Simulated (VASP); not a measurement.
Wanted: the native input for a VASP 6.6.1 run.

```
Task                   : single point
Functional             : PBEsol
Potentials or basis    : VASP PAW PBE potentials, release 64 (Si, Ge_d)
Cutoff                 : 410 eV
k mesh                 : 2 × 2 × 2
Occupations            : fermi-dirac, width 0.02 eV
Spin                   : no spin polarisation
Dipole correction      : no
Further INCAR settings : ALGO = Normal; EDIFF = 1e-06; NBANDS = 53
```

The structure of Si16Ge (a cell with a defect) lies in POSCAR:

```
Si16Ge
1.0
    0.0000000000      5.4300000000      5.4300000000
    5.4300000000      0.0000000000      5.4300000000
    5.4300000000      5.4300000000      0.0000000000
Si Ge
16 1
Direct
    0.0002553407      0.0001065378     -0.0003249540
    0.1246908840      0.1244271639      0.1236470534
    0.0048729282      0.0045581952      0.4950677716
    0.1245963168      0.1243572744      0.6269583794
    0.0050749540      0.4957707182      0.0036259669
    0.1248032228      0.6273687845      0.1236500000
    0.0050077348      0.4957090239      0.4950187845
    0.1371107735      0.6212212707      0.6205630755
    0.4960565378      0.0047405157      0.0035961326
    0.6275143646      0.1246007366      0.1236528545
    0.4959251381      0.0047509208      0.4950048803
    0.6215363720      0.1367242173      0.6205070902
    0.4962388582      0.4960379374      0.0035047882
    0.6220441068      0.6216798343      0.1352286372
    0.5008211786      0.5004290976      0.4988981584
    0.6218552486      0.6216701657      0.6203136280
    0.7508453959      0.7504400552      0.7488652855
```

The input as run:

INCAR

```
PREC = Accurate ; ENCUT = 410
EDIFF = 1E-6 ; ISMEAR = -1
SIGMA = 0.02 ; LREAL = F
LASPH = T ; NELM = 120
ALGO = Normal ; ISIF = 2
LWAVE = F ; LCHARG = F
GGA = PS ; NBANDS = 53
GGA_COMPAT = F
```

KPOINTS

```
Automatic mesh
0
Gamma
  2 2 2
```

Potentials or basis: VASP PAW PBE potentials, release 64 (Si, Ge_d).

Run with:

```sh
$ cat potpaw_PBE.64/Si/POTCAR potpaw_PBE.64/Ge_d/POTCAR > POTCAR
$ mpirun -np 1 vasp_std > vasp.out
```

Results of the run:

```
Pressure               : 4.7 GPa
Largest force          : 0.004 eV/Å
Band gap on the k mesh : zero (bands 39 and 40 overlap by 0.31 eV)
```

Caveat: the k points lie up to 0.50 Å⁻¹ apart; the PAW data sets were made with another functional, which shifts forces and pressure a little.

Wall time 2.3 min on 1 thread of Intel Xeon 8481C, on a shared host, peak memory 0.41 GiB.
